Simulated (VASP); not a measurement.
# InAs (R3m) in VASP: single point with r2SCAN

Aim: the single point of InAs with r2SCAN.

All numbers are computed with VASP 6.6.1; they aren't measurements. Logs are shortened: lines on timing, memory, paths and dates and some standing lists are left out, and cuts for length are marked.

## 1. The cell of the first run

Symmetry: R3m, No. 160, trigonal system. Conventional cell: a = 4.493 Å, b = 4.493 Å, c = 10.344 Å, α = 90.00°, β = 90.00°, γ = 120.00°. Within 3.5 Å of In (site symmetry 3m) lie 4 As at 2.65 to 2.71 Å. As (site symmetry 3m) has 4 In at 2.65 to 2.71 Å within 3.5 Å.

## 2. Single point, r2SCAN (epitaxial 111 strain +4.0%)

File POSCAR:

```
InAs
1.0
   -0.1270762060      3.0496978860      3.0496978860
    3.0496978860     -0.1270762060      3.0496978860
    3.0496978860      3.0496978860     -0.1270762060
In As
1 1
Direct
   -0.0032248603     -0.0032248603     -0.0032248603
    0.2532248603      0.2532248603      0.2532248603
```

File INCAR.step1:

```
PREC = Accurate ; ENCUT = 560
ISMEAR = -1 ; SIGMA = 0.02
LREAL = False ; LASPH = True
NELM = 120 ; NBANDS = 21
GGA = PE ; ALGO = Normal
EDIFF = 1E-5 ; LWAVE = True
LCHARG = False ; GGA_COMPAT = False
```

File INCAR.step2:

```
PREC = Accurate ; ENCUT = 560
EDIFF = 1E-6 ; ISMEAR = -1
SIGMA = 0.02 ; LREAL = False
LASPH = True ; NELM = 120
ALGO = Normal ; ISIF = 2
LWAVE = False ; LCHARG = True
METAGGA = R2SCAN ; LMIXTAU = True
LELF = True ; LVHAR = True
NBANDS = 21 ; ISTART = 1
GGA_COMPAT = False
```

File KPOINTS:

```
Automatic mesh
0
Gamma
  8 8 8
```

Potentials or basis: VASP PAW PBE potentials, release 64 (In_d, As_d).

Started as:

```
cat potpaw_PBE.64/In_d/POTCAR potpaw_PBE.64/As_d/POTCAR > POTCAR
cp INCAR.step1 INCAR
mpirun -np 1 vasp_std > vasp.out
cp INCAR.step2 INCAR
mpirun -np 1 vasp_std > vasp.out
```

OUTCAR:

```text
PREC = Accurate
   ENCUT = 560
   EDIFF = 1E-6
   ISMEAR = -1
   LREAL = False
   LASPH = True
   NELM = 120
   ISIF = 2
   METAGGA = R2SCAN
   ISTART = 1

 ion  position               nearest neighbor table
   1  0.997  0.997  0.997-   2 2.65   2 2.71   2 2.71   2 2.71
   2  0.253  0.253  0.253-   1 2.65   1 2.71   1 2.71   1 2.71

  LATTYP: Found a trigonal (rhomboedric) cell.
 ALAT       =     4.3147957952
 COS(alpha) =     0.4579339964

  Lattice vectors:

 A1 = (  -0.1270762060,   3.0496978860,   3.0496978860)
 A2 = (   3.0496978860,  -0.1270762060,   3.0496978860)
 A3 = (   3.0496978860,   3.0496978860,  -0.1270762060)

Analysis of symmetry for initial positions (statically):
=====================================================================
 Subroutine PRICEL returns:
 Original cell was already a primitive cell.

 Routine SETGRP: Setting up the symmetry group for a
 trigonal (rhombohedral) supercell.

 Subroutine GETGRP returns: Found  6 space group operations
 (whereof  6 operations were pure point group operations)
 out of a pool of 12 trial point group operations.

The static configuration has the point symmetry C_3v.

Analysis of symmetry for dynamics (positions and initial velocities):
=====================================================================
 Subroutine PRICEL returns:
 Original cell was already a primitive cell.

 Routine SETGRP: Setting up the symmetry group for a
 trigonal (rhombohedral) supercell.

 Subroutine GETGRP returns: Found  6 space group operations
 (whereof  6 operations were pure point group operations)
 out of a pool of 12 trial point group operations.

The dynamic configuration has the point symmetry C_3v.

 Subroutine INISYM returns: Found  6 space group operations
 (whereof  6 operations are pure point group operations),
 and found     1 'primitive' translations

----------------------------------------------------------------------------------------

                                     Primitive cell

  volume of cell :      60.2720

  direct lattice vectors                    reciprocal lattice vectors
    -0.127076206  3.049697886  3.049697886    -0.154043448  0.160741290  0.160741290
     3.049697886 -0.127076206  3.049697886     0.160741290 -0.154043448  0.160741290
     3.049697886  3.049697886 -0.127076206     0.160741290  0.160741290 -0.154043448

  length of vectors
     4.314795795  4.314795795  4.314795795     0.274599542  0.274599542  0.274599542

  position of ions in fractional coordinates (direct lattice)
     0.996775140  0.996775140  0.996775140
     0.253224860  0.253224860  0.253224860

  ion indices of the primitive-cell ions
   primitive index   ion index
                 1           1
                 2           2

----------------------------------------------------------------------------------------

 KPOINTS: Automatic mesh

Automatic generation of k-mesh.
 Grid dimensions read from file:
 generate k-points for:    8    8    8

 Generating k-lattice:

  Cartesian coordinates                     Fractional coordinates (reciprocal lattice)
    -0.019255431  0.020092661  0.020092661     0.125000000 -0.000000000 -0.000000000
     0.020092661 -0.019255431  0.020092661    -0.000000000  0.125000000 -0.000000000
     0.020092661  0.020092661 -0.019255431    -0.000000000 -0.000000000  0.125000000

  Length of vectors
     0.034324943  0.034324943  0.034324943

  Shift w.r.t. Gamma in fractional coordinates (k-lattice)
     0.000000000  0.000000000  0.000000000

 Subroutine IBZKPT returns following result:
 ===========================================

 Found     65 irreducible k-points:

 Following reciprocal coordinates:
            Coordinates               Weight
  0.000000  0.000000  0.000000      1.000000
  0.125000  0.000000 -0.000000      6.000000
  0.250000  0.000000 -0.000000      6.000000
  0.375000  0.000000 -0.000000      6.000000
  0.500000  0.000000 -0.000000      3.000000
  0.125000  0.125000 -0.000000      6.000000
[... 16 lines left out ...]
  0.250000  0.125000  0.125000      6.000000
  0.375000  0.125000  0.125000      6.000000
 [... further k-points ...]
   k-points           NKPTS =     65   k-points in BZ     NKDIM =     65   number of bands    NBANDS=     21
   number of dos      NEDOS =    301   number of ions     NIONS =      2
   total plane-waves  NPLWV =  46656
   dimension x,y,z NGX =    36 NGY =   36 NGZ =   36
   dimension x,y,z NGXF=    72 NGYF=   72 NGZF=   72
   ions per type =               1   1
   NGX,Y,Z   is equivalent  to a cutoff of  13.87, 13.87, 13.87 a.u.
   NGXF,Y,Z  is equivalent  to a cutoff of  27.74, 27.74, 27.74 a.u.
 SYSTEM =  unknown system
   PREC   = accura    normal or accurate (medium, high low for compatibility)
   ISTART =      1    job   : 0-new  1-cont  2-samecut
   ICHARG =      0    charge: 1-file 2-atom 10-const
   ISPIN  =      1    spin polarized calculation?
   LNONCOLLINEAR =      F non collinear calculations
   LSORBIT =      F    spin-orbit coupling
   LASPH  =      T    aspherical Exc in radial PAW
   ENCUT  =  560.0 eV  41.16 Ry    6.42 a.u.   8.33  8.33  8.33*2*pi/ulx,y,z
   NELM   =    120;   NELMIN=  2; NELMDL=  0     # of ELM steps
   EDIFF  = 0.1E-05   stopping-criterion for ELM
   LREAL  =      F    real-space projection
   EDIFFG = 0.1E-04   stopping-criterion for IOM
   NSW    =      0    number of steps for IOM
   IBRION =     -1    ionic relax: 0-MD 1-quasi-New 2-CG
   NFREE  =      0    steps in history (QN), initial steepest desc. (CG)
   ISIF   =      2    stress and relaxation
   ISYM   =      2    0-nonsym 1-usesym 2-fastsym
   POTIM  = 0.5000    time-step for ionic-motion
   TEBEG  =    0.0;   TEEND  =   0.0 temperature during run
   PSTRESS=    0.0 pullay stress
   NELECT =      28.0000    total number of electrons
   NUPDOWN=      -1.0000    fix difference up-down
   EMIN   =  10.00;   EMAX   =-10.00  energy-range for DOS
   EFERMI =   0.00;   METHOD = LEGACY
   ISMEAR =    -1;   SIGMA  =   0.02  broadening in eV -4-tet -1-fermi 0-gaus
   EFERMI_NEDOS =   21; number of points for ismear=-14 and -15
   IALGO  =     38    algorithm
   IMIX   =      4    mixing-type and parameters
     AMIX     =   0.40;   BMIX     =  1.00
     AMIX_MAG =   1.60;   BMIX_MAG =  1.00
  volume/ion in A,a.u.               =      30.14       203.37
  Fermi-wavevector in a.u.,A,eV,Ry     =   1.267911  2.396005 21.872720  1.607600
  Thomas-Fermi vector in A             =   2.401034
   LORBIT       =      0    0 simple, 1 ext, 2 COOP (PROOUT), +10 PAW based schemes
   METAGGA = R2SCAN    functional components
   LHFCALC =     F    Hartree Fock is set to
   AEXX    =    0.0000 exact exchange contribution
   IVDW    =     0    specifies the selected vdW correction
   LEPSILON=     F    determine dielectric tensor
   LRPA    =     F    only Hartree local field effects (RPA)
 non-spin polarized calculation
  energy-cutoff  :      560.00
  volume of cell :       60.27
 maximum number of plane-waves:      1838
 NGX is ok and might be reduce to    36
   NGX = 17   NGY = 17   NGZ = 17

 number of electron      28.0000001 magnetization

 Free energy of the ion-electron system (eV)
  ---------------------------------------------------
  ext. energy  EPLUGINS =         0.00000000
  ---------------------------------------------------
  free energy    TOTEN  =       -38.02630496 eV

  energy without entropy =      -38.02629856  energy(sigma->0) =      -38.02630176

 E-fermi :   2.9883     XC(G=0):  -9.6735

 val. band max:        2.8494023531   @ k =   0.1250   0.0000  -0.0000
 cond. band min:       3.0911211560   @ k =   0.0000   0.0000   0.0000
 fundamental gap:      0.2417188029
 Fermi energy:         2.9882676444

 k-point     1 :       0.0000    0.0000    0.0000
  band No.  band energies     occupation
      1     -32.7655      2.00000
      2     -32.7655      2.00000
      3     -32.7553      2.00000
      4     -32.7506      2.00000
      5     -32.7506      2.00000
      6     -11.8723      2.00000
[... 13 lines left out ...]
     20      12.8607      0.00000
     21      12.8607      0.00000

 k-point     2 :       0.1250    0.0000   -0.0000
  band No.  band energies     occupation
      1     -32.7655      2.00000
      2     -32.7654      2.00000
      3     -32.7553      2.00000
      4     -32.7506      2.00000
      5     -32.7506      2.00000
      6     -11.8819      2.00000
[... 13 lines left out ...]
     20      11.9567      0.00000
     21      12.2780      0.00000

 k-point     3 :       0.2500    0.0000   -0.0000
  band No.  band energies     occupation
      1     -32.7655      2.00000
      2     -32.7654      2.00000
      3     -32.7553      2.00000
      4     -32.7507      2.00000
      5     -32.7505      2.00000
      6     -11.9132      2.00000
[... 13 lines left out ...]
     20      11.6298      0.00000
     21      12.1908      0.00000

 k-point     4 :       0.3750    0.0000   -0.0000
  band No.  band energies     occupation
      1     -32.7655      2.00000
      2     -32.7653      2.00000
      3     -32.7552      2.00000
      4     -32.7507      2.00000
      5     -32.7504      2.00000
      6     -11.9431      2.00000
[... 13 lines left out ...]
     20      12.2428      0.00000
     21      13.1908      0.00000

 k-point     5 :       0.5000    0.0000   -0.0000
  band No.  band energies     occupation
      1     -32.7655      2.00000
      2     -32.7653      2.00000
      3     -32.7552      2.00000
      4     -32.7507      2.00000
      5     -32.7504      2.00000
      6     -11.9551      2.00000
[... 13 lines left out ...]
     20      13.3007      0.00000
     21      13.7066      0.00000
[... 382 lines left out ...]
     20      14.6972      0.00000
     21      14.7096      0.00000

 k-point    22 :       0.1250    0.1250    0.1250
  band No.  band energies     occupation
      1     -32.7654      2.00000
      2     -32.7654      2.00000
      3     -32.7553      2.00000
      4     -32.7506      2.00000
      5     -32.7506      2.00000
      6     -11.8911      2.00000
[... 13 lines left out ...]
     20      11.8946      0.00000
     21      11.8946      0.00000

 k-point    23 :       0.2500    0.1250    0.1250
  band No.  band energies     occupation
      1     -32.7654      2.00000
      2     -32.7654      2.00000
      3     -32.7553      2.00000
      4     -32.7506      2.00000
      5     -32.7505      2.00000
      6     -11.9127      2.00000
[... 13 lines left out ...]
     20      11.8318      0.00000
     21      12.6464      0.00000

 k-point    24 :       0.3750    0.1250    0.1250
  band No.  band energies     occupation
      1     -32.7654      2.00000
      2     -32.7654      2.00000
      3     -32.7553      2.00000
      4     -32.7506      2.00000
      5     -32.7504      2.00000
      6     -11.9409      2.00000
[... 13 lines left out ...]
     20      12.5803      0.00000
     21      13.4627      0.00000

 [... further k-points ...]

------------------------ aborting loop because EDIFF is reached ----------------------------------------

  FORCE on cell =-STRESS in cart. coord.  units (eV):
  Direction    XX          YY          ZZ          XY          YZ          ZX
  --------------------------------------------------------------------------------------
  -------------------------------------------------------------------------------------
  Total       -1.0499639     -1.0499639     -1.0499639      0.5244628      0.5244628      0.5244628
  in kB      -27.9106049    -27.9106049    -27.9106049     13.9415013     13.9415013     13.9415013
  external PRESSURE =     -27.9106049 kB  Pullay stress =       0.0000000 kB

 VOLUME and BASIS-vectors are now :
 -----------------------------------------------------------------------------
  energy-cutoff  :      560.00
  volume of cell :       60.27
      direct lattice vectors                 reciprocal lattice vectors
    -0.127076206  3.049697886  3.049697886    -0.154043448  0.160741290  0.160741290
     3.049697886 -0.127076206  3.049697886     0.160741290 -0.154043448  0.160741290
     3.049697886  3.049697886 -0.127076206     0.160741290  0.160741290 -0.154043448

 POSITION                                       TOTAL-FORCE (eV/Angst)
 -----------------------------------------------------------------------------------
      5.95306      5.95306      5.95306         0.004314      0.004314      0.004314
      1.51234      1.51234      1.51234        -0.004314     -0.004314     -0.004314
 -----------------------------------------------------------------------------------
    total drift:                                0.000165      0.000165      0.000165

  FREE ENERGIE OF THE ION-ELECTRON SYSTEM (eV)
  ---------------------------------------------------
  free  energy   TOTEN  =       -38.0263049641 eV

  energy  without entropy=      -38.0262985605  energy(sigma->0) =      -38.02630176
```

Wall time 3.1 min (1 thread of AMD EPYC 9R45 (Zen 5), shared host); peak memory 0.25 GiB.

Results:

```yaml
Free_energy: -38.0263 eV
Pressure: -2.8 GPa
Largest_force: 0.007 eV/Å
Band_gap_on_the_k_mesh: 0.24 eV (least direct gap 0.35 eV)
```

Forces on the atoms (eV/Å):
```
In   0.004  0.004  0.004
As  -0.004 -0.004 -0.004
```

Caveat: the cell differs from its parent crystal (epitaxial 111 strain +4.0%); semilocal functionals underestimate gaps, and a narrow one can read as zero; the PAW data sets were made with another functional, which shifts forces and pressure a little; spin-orbit coupling is left out, which moves the levels of the heavy elements. A k mesh can miss the band edges.
